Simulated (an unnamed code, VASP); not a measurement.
Two plane-wave programs on AlO2

Contents of POSCAR:

```
AlO2
1.0
    1.4881620000     -5.4028330000      0.0000000000
    1.4881620000      5.4028330000      0.0000000000
    0.0000000000      0.0000000000      3.6466120000
Al O
2 4
Direct
    0.3318670000      0.6681330000      0.2500000000
    0.6681330000      0.3318670000      0.7500000000
    0.7058160000      0.2941840000      0.2500000000
    0.2941840000      0.7058160000      0.7500000000
    0.9389280000      0.0610720000      0.2500000000
    0.0610720000      0.9389280000      0.7500000000
```

File INCAR.step1:

```
  PREC = Accurate
  ENCUT = 520
  ISMEAR = 0
  SIGMA = 0.1
  LREAL = False
  LASPH = True
  NELM = 80
  NBANDS = 24
  GGA = PE
  ALGO = Normal
  EDIFF = 1E-4
  LWAVE = True
  LCHARG = False
```

INCAR.step2

```
  PREC = Accurate
  ENCUT = 520
  EDIFF = 1E-7
  ISMEAR = 0
  SIGMA = 0.1
  LREAL = False
  LASPH = True
  NELM = 80
  ALGO = Normal
  ISIF = 2
  LWAVE = False
  LCHARG = True
  METAGGA = R2SCAN
  LMIXTAU = True
  LELF = True
  LVHAR = True
  NBANDS = 24
  ISTART = 1
```

KPOINTS

```
regular mesh
0
Gamma
  12 12 10
```

Input for the unnamed code:

```yaml
crystal:
  lattice:
    - [1.488162, -5.402833, 0.0]
    - [1.488162, 5.402833, 0.0]
    - [0.0, 0.0, 3.646612]
  atoms:
    - { symbol: Al, position: [0.331867, 0.668133, 0.25] }
    - { symbol: Al, position: [0.668133, 0.331867, 0.75] }
    - { symbol: O, position: [0.705816, 0.294184, 0.25] }
    - { symbol: O, position: [0.294184, 0.705816, 0.75] }
    - { symbol: O, position: [0.938928, 0.061072, 0.25] }
    - { symbol: O, position: [0.061072, 0.938928, 0.75] }
basis:
  ecutwfc: 500
kpoints:
  mp_grid: { grid: [12, 12, 10] }
hamiltonian:
  xc: r2scan
scf:
  occupations: { method: gaussian, width: 0.1 }
  lower_state_search: "off"
output:
  forces: true
  stress: true
  eigenvalues: true
```

Alike in both runs: task single point; functional r2SCAN; k mesh 12 × 12 × 10; occupations gaussian, width 0.1 eV; no spin polarisation.

|  | VASP | unnamed code |
| --- | --- | --- |
| version | VASP 6.6.1 | unnamed code |
| potentials or method | VASP PAW PBE potentials, release 64 (Al, O) | scalar-relativistic, plane waves, PAW |
| plane-wave cutoff (eV) | 520 | 500 |
| valence electrons in the cell | 30 | 30 |

The unnamed code gave:

| Item | Value |
| --- | --- |
| gap on the k mesh at the Fermi level (eV) | none |
| pressure (GPa) | -7.4 |
| traceless stress, the component that is largest in VASP (GPa) | 0.82 |
| rms of the force components (eV/Å) | 0.276 |

Question: What did VASP give for the same quantities?

Answer: gap on the k mesh at the Fermi level (eV): none; pressure (GPa): -7.8; traceless stress, the component that is largest in VASP (GPa): 0.75; rms of the force components (eV/Å): 0.271.

VASP's potentials were made for PBE, not for r2SCAN. Atom by atom the forces differ by 0.008 eV/Å (rms over components). A gap of «none» marks a metal or a gap that the smearing closes. The functional is the same, so the differences come from potentials, cutoffs and numerics.

Run times:

|  | unnamed code | VASP |
| --- | --- | --- |
| wall time | 57 s | not given |
| run on | 1 thread | 1 core |
| processor | Arm Neoverse V1 | AMD EPYC 7R13 (Zen 3) |
| launch command | `dft run input.yaml --threads 1 --pin off --max-ram 2560MiB --backend cpu --events-out ev --progress --plain --runs-dir out` | `mpirun -np 1 vasp_std > vasp.out` |

Each time is that of a single run on a host shared with other jobs, which can slow it. A run may also have computed things that aren't shown. The unnamed code was a development build. These times show the scale of the cost.
